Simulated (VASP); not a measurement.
# B2O3 in VASP: a series of runs

The runs below take B2O3 through single point, with PBE.

All numbers are computed with VASP 6.6.1; they aren't measurements. Logs are shortened: lines on timing, memory, paths and dates and some standing lists are left out, and cuts for length are marked.

**1. The cell of the first run**

The cell holds a disordered packing, 15 atoms: a = 7.199 Å, b = 6.474 Å, c = 5.677 Å, α = 89.38°, β = 69.72°, γ = 80.88°.

**2. Single point, PBE**

Input file INCAR:

```
SYSTEM = B2O3
PREC     = Accurate       ! precision mode
ENCUT    = 1000           ! plane-wave cutoff, eV
EDIFF    = 1E-6           ! SCF threshold, eV
ISMEAR   = 0              ! smearing method
SIGMA    = 0.1            ! smearing width, eV
LREAL    = Auto         
LASPH    = .TRUE.         ! aspherical terms in the spheres
NELM     = 120            ! most SCF steps
ALGO     = Normal         ! electronic algorithm
ISIF     = 2              ! what is computed and relaxed
LWAVE    = .FALSE.        ! write WAVECAR
LCHARG   = .TRUE.         ! write CHGCAR
GGA      = PE             ! functional
LELF     = .TRUE.         ! ELF
LVHAR    = .TRUE.       
NBANDS   = 49             ! bands
ISYM     = 0            
GGA_COMPAT= .FALSE.
```

Input file KPOINTS:

```
Automatic mesh
0
Gamma
  2 2 2
  0.5 0.5 0.5
```

Input file POSCAR:

```
B2O3
1.0
    7.0877053160      0.5507157282      1.1362868280
    0.5443437631      6.4508595439     -0.0235140613
    1.1073114085     -0.0117506495      5.5675450771
B O
6 9
Direct
    0.3718656529      0.4555573004      0.5004771498
    0.0395687373      0.6304406119      0.4948512454
    0.7486315783      0.8603999495      0.4816463994
    0.5838280319      0.2157311076      0.6982353530
    0.8465632984      0.5240938742      0.2642295039
    0.6463282545      0.3314333485      0.0844955570
    0.4553243648      0.3955511213      0.2496894957
    0.8160455608      0.3729204985      0.1221545856
    0.4591203308      0.3934107495      0.6763907505
    0.7180090657      0.7141685152      0.3277069404
    0.9087128494      0.8189662367      0.5653996405
    0.0084079507      0.4825099977      0.3442971863
    0.1925620299      0.5913680617      0.5870199824
    0.6772038111      0.2144352382     -0.1298200231
    0.6147894912      0.0435333613      0.5402280255
```

Potentials or basis: VASP PAW PBE potentials, release 64 (B_h, O_h).

Run with:

```bash
> cat potpaw_PBE.64/B_h/POTCAR potpaw_PBE.64/O_h/POTCAR > POTCAR
> mpirun -np 1 vasp_std > vasp.out
```

OUTCAR:

```text
SYSTEM = B2O3
   PREC = Accurate
   ENCUT = 1000
   EDIFF = 1E-6
   ISMEAR = 0
   LREAL = Auto
   LASPH = .TRUE.
   NELM = 120
   ISIF = 2
   GGA = PE
   ISYM = 0

 ion  position               nearest neighbor table
   1  0.372  0.456  0.500-   7 1.37  13 1.38   9 1.38
   2  0.040  0.630  0.495-  13 1.36  12 1.38  11 1.39
   3  0.749  0.860  0.482-  15 1.37  11 1.38  10 1.39
   4  0.584  0.216  0.698-  14 1.36   9 1.38  15 1.38
   5  0.847  0.524  0.264-   8 1.37  12 1.38  10 1.38
   6  0.646  0.331  0.084-   7 1.37  14 1.37   8 1.38
   7  0.455  0.396  0.250-   6 1.37   1 1.37
   8  0.816  0.373  0.122-   5 1.37   6 1.38
   9  0.459  0.393  0.676-   4 1.38   1 1.38
  10  0.718  0.714  0.328-   5 1.38   3 1.39
  11  0.909  0.819  0.565-   3 1.38   2 1.39
  12  0.008  0.483  0.344-   5 1.38   2 1.38
  13  0.193  0.591  0.587-   2 1.36   1 1.38
  14  0.677  0.214  0.870-   4 1.36   6 1.37
  15  0.615  0.044  0.540-   3 1.37   4 1.38

IMPORTANT INFORMATION: All symmetrisations will be switched off!
NOSYMM: (Re-)initialisation of all symmetry stuff for point group C_1.

----------------------------------------------------------------------------------------

                                     Primitive cell

  volume of cell :     244.7489

  direct lattice vectors                    reciprocal lattice vectors
     7.087705316  0.550715728  1.136286828     0.146742938 -0.012489109 -0.029211597
     0.544343763  6.450859544 -0.023514061    -0.012582228  0.156090152  0.002831878
     1.107311408 -0.011750649  5.567545077    -0.030002079  0.003208151  0.185586166

  length of vectors
     7.199305676  6.473828226  5.676604163     0.150142549  0.156622053  0.188022982

  position of ions in fractional coordinates (direct lattice)
     0.371865653  0.455557300  0.500477150
     0.039568737  0.630440612  0.494851245
     0.748631578  0.860399949  0.481646399
     0.583828032  0.215731108  0.698235353
     0.846563298  0.524093874  0.264229504
     0.646328254  0.331433348  0.084495557
     0.455324365  0.395551121  0.249689496
     0.816045561  0.372920499  0.122154586
     0.459120331  0.393410749  0.676390750
     0.718009066  0.714168515  0.327706940
     0.908712849  0.818966237  0.565399640
     0.008407951  0.482509998  0.344297186
     0.192562030  0.591368062  0.587019982
     0.677203811  0.214435238  0.870179977
     0.614789491  0.043533361  0.540228025

  ion indices of the primitive-cell ions
   primitive index   ion index
                 1           1
                 2           2
                 3           3
                 4           4
                 5           5
                 6           6
                 7           7
                 8           8
                 9           9
                10          10
                11          11
                12          12
                13          13
                14          14
                15          15

----------------------------------------------------------------------------------------

 KPOINTS: Automatic mesh

Automatic generation of k-mesh.
 Grid dimensions read from file:
 generate k-points for:    2    2    2

 Generating k-lattice:

  Cartesian coordinates                     Fractional coordinates (reciprocal lattice)
     0.073371469 -0.006244554 -0.014605799     0.500000000  0.000000000  0.000000000
    -0.006291114  0.078045076  0.001415939    -0.000000000  0.500000000  0.000000000
    -0.015001039  0.001604075  0.092793083     0.000000000  0.000000000  0.500000000

  Length of vectors
     0.075071275  0.078311027  0.094011491

  Shift w.r.t. Gamma in fractional coordinates (k-lattice)
     0.500000000  0.500000000  0.500000000

 Subroutine IBZKPT returns following result:
 ===========================================

 Found      4 irreducible k-points:

 Following reciprocal coordinates:
            Coordinates               Weight
  0.250000  0.250000  0.250000      2.000000
 -0.250000  0.250000  0.250000      2.000000
  0.250000 -0.250000  0.250000      2.000000
 -0.250000 -0.250000  0.250000      2.000000
   k-points           NKPTS =      4   k-points in BZ     NKDIM =      4   number of bands    NBANDS=     49
   number of dos      NEDOS =    301   number of ions     NIONS =     15
   total plane-waves  NPLWV = 336000
   dimension x,y,z NGX =    80 NGY =   70 NGZ =   60
   dimension x,y,z NGXF=   160 NGYF=  140 NGZF=  120
   ions per type =               6   9
   NGX,Y,Z   is equivalent  to a cutoff of  18.47, 17.98, 17.57 a.u.
   NGXF,Y,Z  is equivalent  to a cutoff of  36.95, 35.95, 35.14 a.u.
 SYSTEM =  B2O3
   PREC   = accura    normal or accurate (medium, high low for compatibility)
   ISTART =      0    job   : 0-new  1-cont  2-samecut
   ICHARG =      2    charge: 1-file 2-atom 10-const
   ISPIN  =      1    spin polarized calculation?
   LNONCOLLINEAR =      F non collinear calculations
   LSORBIT =      F    spin-orbit coupling
   LASPH  =      T    aspherical Exc in radial PAW
   ENCUT  = 1000.0 eV  73.50 Ry    8.57 a.u.  18.56 16.69 14.64*2*pi/ulx,y,z
   NELM   =    120;   NELMIN=  2; NELMDL= -5     # of ELM steps
   EDIFF  = 0.1E-05   stopping-criterion for ELM
   LREAL  =      T    real-space projection
   EDIFFG = 0.1E-04   stopping-criterion for IOM
   NSW    =      0    number of steps for IOM
   IBRION =     -1    ionic relax: 0-MD 1-quasi-New 2-CG
   NFREE  =      0    steps in history (QN), initial steepest desc. (CG)
   ISIF   =      2    stress and relaxation
   ISYM   =      0    0-nonsym 1-usesym 2-fastsym
   POTIM  = 0.5000    time-step for ionic-motion
   TEBEG  =    0.0;   TEEND  =   0.0 temperature during run
   PSTRESS=    0.0 pullay stress
   NELECT =      72.0000    total number of electrons
   NUPDOWN=      -1.0000    fix difference up-down
   EMIN   =  10.00;   EMAX   =-10.00  energy-range for DOS
   EFERMI =   0.00;   METHOD = LEGACY
   ISMEAR =     0;   SIGMA  =   0.10  broadening in eV -4-tet -1-fermi 0-gaus
   EFERMI_NEDOS =   21; number of points for ismear=-14 and -15
   IALGO  =     38    algorithm
   IMIX   =      4    mixing-type and parameters
     AMIX     =   0.40;   BMIX     =  1.00
     AMIX_MAG =   1.60;   BMIX_MAG =  1.00
  volume/ion in A,a.u.               =      16.32       110.11
  Fermi-wavevector in a.u.,A,eV,Ry     =   1.088793  2.057521 16.129307  1.185471
  Thomas-Fermi vector in A             =   2.224982
   LORBIT       =      0    0 simple, 1 ext, 2 COOP (PROOUT), +10 PAW based schemes
   GGA     = PE    functional components
   LHFCALC =     F    Hartree Fock is set to
   AEXX    =    0.0000 exact exchange contribution
   IVDW    =     0    specifies the selected vdW correction
   LEPSILON=     F    determine dielectric tensor
   LRPA    =     F    only Hartree local field effects (RPA)
 non-spin polarized calculation
 Gauss-broadening in eV      SIGMA  =   0.10
  energy-cutoff  :     1000.00
  volume of cell :      244.75
 maximum number of plane-waves:     17583
 NGX is ok and might be reduce to    80
   NGX = 37   NGY = 33   NGZ = 29

 number of electron      71.9999999 magnetization

 Free energy of the ion-electron system (eV)
  ---------------------------------------------------
  ext. energy  EPLUGINS =         0.00000000
  ---------------------------------------------------
  free energy    TOTEN  =      -121.13469963 eV

  energy without entropy =     -121.13469963  energy(sigma->0) =     -121.13469963

 E-fermi :  -2.5036     XC(G=0):  -6.8271

 val. band max:       -3.0089922668   @ k =   0.2500   0.2500   0.2500
 cond. band min:       3.5895824337   @ k =  -0.2500  -0.2500   0.2500
 fundamental gap:      6.5985747005
 Fermi energy:        -2.5036019957

 k-point     1 :       0.2500    0.2500    0.2500
  band No.  band energies     occupation
      1     -22.4875      2.00000
      2     -22.1223      2.00000
      3     -21.5890      2.00000
      4     -21.3080      2.00000
      5     -20.9507      2.00000
      6     -20.6226      2.00000
[... 40 lines left out ...]
     47       8.0496      0.00000
     48       8.1846      0.00000

 k-point     2 :      -0.2500    0.2500    0.2500
  band No.  band energies     occupation
      1     -22.4510      2.00000
      2     -22.1748      2.00000
      3     -21.6762      2.00000
      4     -21.0705      2.00000
      5     -20.9678      2.00000
      6     -20.7834      2.00000
[... 40 lines left out ...]
     47       7.7465      0.00000
     48       8.2396      0.00000

 k-point     3 :       0.2500   -0.2500    0.2500
  band No.  band energies     occupation
      1     -22.4900      2.00000
      2     -22.1204      2.00000
      3     -21.5873      2.00000
      4     -21.2918      2.00000
      5     -20.9585      2.00000
      6     -20.6628      2.00000
[... 40 lines left out ...]
     47       8.2064      0.00000
     48       8.5880      0.00000

 k-point     4 :      -0.2500   -0.2500    0.2500
  band No.  band energies     occupation
      1     -22.5267      2.00000
      2     -21.9913      2.00000
      3     -21.6639      2.00000
      4     -21.3897      2.00000
      5     -20.9057      2.00000
      6     -20.5896      2.00000
[... 40 lines left out ...]
     47       7.7554      0.00000
     48       8.4257      0.00000
 [bands above 48 left out]

------------------------ aborting loop because EDIFF is reached ----------------------------------------

  FORCE on cell =-STRESS in cart. coord.  units (eV):
  Direction    XX          YY          ZZ          XY          YZ          ZX
  --------------------------------------------------------------------------------------
  -------------------------------------------------------------------------------------
  Total        0.0406409      0.1395976     -0.2164100      0.2401012     -0.1000550     -0.0029109
  in kB        0.2660441      0.9138351     -1.4166648      1.5717527     -0.6549809     -0.0190554
  external PRESSURE =      -0.0789285 kB  Pullay stress =       0.0000000 kB

 VOLUME and BASIS-vectors are now :
 -----------------------------------------------------------------------------
  energy-cutoff  :     1000.00
  volume of cell :      244.75
      direct lattice vectors                 reciprocal lattice vectors
     7.087705316  0.550715728  1.136286828     0.146742938 -0.012489109 -0.029211597
     0.544343763  6.450859544 -0.023514061    -0.012582228  0.156090152  0.002831878
     1.107311408 -0.011750649  5.567545077    -0.030002079  0.003208151  0.185586166

 POSITION                                       TOTAL-FORCE (eV/Angst)
 -----------------------------------------------------------------------------------
      3.43784      3.13765      3.19826        -0.000013      0.004053      0.005649
      1.17158      4.08286      2.78524         0.011449      0.001293      0.010217
      6.30777      5.95694      3.51202        -0.010380      0.017918      0.004038
      5.02860      1.70497      4.54578        -0.001165      0.002951     -0.002244
      6.57806      3.84397      2.42072        -0.001194     -0.007710     -0.012211
      4.85496      2.49298      1.19705        -0.002247     -0.007479     -0.005107
      3.71900      2.79947      1.89824         0.016997      0.001658      0.012595
      6.12215      2.85363      1.59859        -0.012908      0.005634      0.004309
      4.21724      2.78273      4.27828         0.001673     -0.010129     -0.013775
      5.84066      4.99857      2.62359         0.008694     -0.007895      0.003251
      7.51256      5.77683      4.16119        -0.007136     -0.010990     -0.011262
      0.70349      3.11319      1.91510        -0.008572      0.011527      0.003758
      2.33674      3.91398      3.47316         0.007272     -0.010406     -0.014708
      5.88011      1.74601      5.60922        -0.013892      0.013817      0.004695
      4.97934      0.61305      3.70530         0.011420     -0.004243      0.010797
 -----------------------------------------------------------------------------------
    total drift:                                0.001528     -0.000440      0.000425

  FREE ENERGIE OF THE ION-ELECTRON SYSTEM (eV)
  ---------------------------------------------------
  free  energy   TOTEN  =      -121.1346996334 eV

  energy  without entropy=     -121.1346996334  energy(sigma->0) =     -121.13469963
```

It took 1.8 min on 1 thread of Intel Xeon 6975P-C (Granite Rapids), shared host; peak memory 0.66 GiB.

What came out:

```
Free energy            : -121.1347 eV
Pressure               : 0.0 GPa
Largest force          : 0.021 eV/Å
Band gap on the k mesh : 6.60 eV (least direct gap 6.62 eV)
```

Forces in eV/Å, atoms in the order of the input:
```
B    0.000  0.004  0.006
B    0.011  0.001  0.010
B   -0.010  0.018  0.004
B   -0.001  0.003 -0.002
B   -0.001 -0.008 -0.012
B   -0.002 -0.007 -0.005
O    0.017  0.002  0.013
O   -0.013  0.006  0.004
O    0.002 -0.010 -0.014
O    0.009 -0.008  0.003
O   -0.007 -0.011 -0.011
O   -0.009  0.012  0.004
O    0.007 -0.010 -0.015
O   -0.014  0.014  0.005
O    0.011 -0.004  0.011
```

Stress tensor (GPa, compression positive):
```
 0.03  0.16  0.00
 0.16  0.09 -0.07
 0.00 -0.07 -0.14
```

Levels at points of the mesh, in eV from the valence-band top:
```
           k point  band 32  band 33  band 34  band 35  band 36  band 37  band 38  band 39  band 40  band 41
(0.25, 0.25, 0.25)    -0.52    -0.44    -0.29    -0.19     0.00     6.63     6.93     7.36     7.83     8.44
```

Caveat: the k points lie up to 0.59 Å⁻¹ apart.

[end of part 1 of 2]
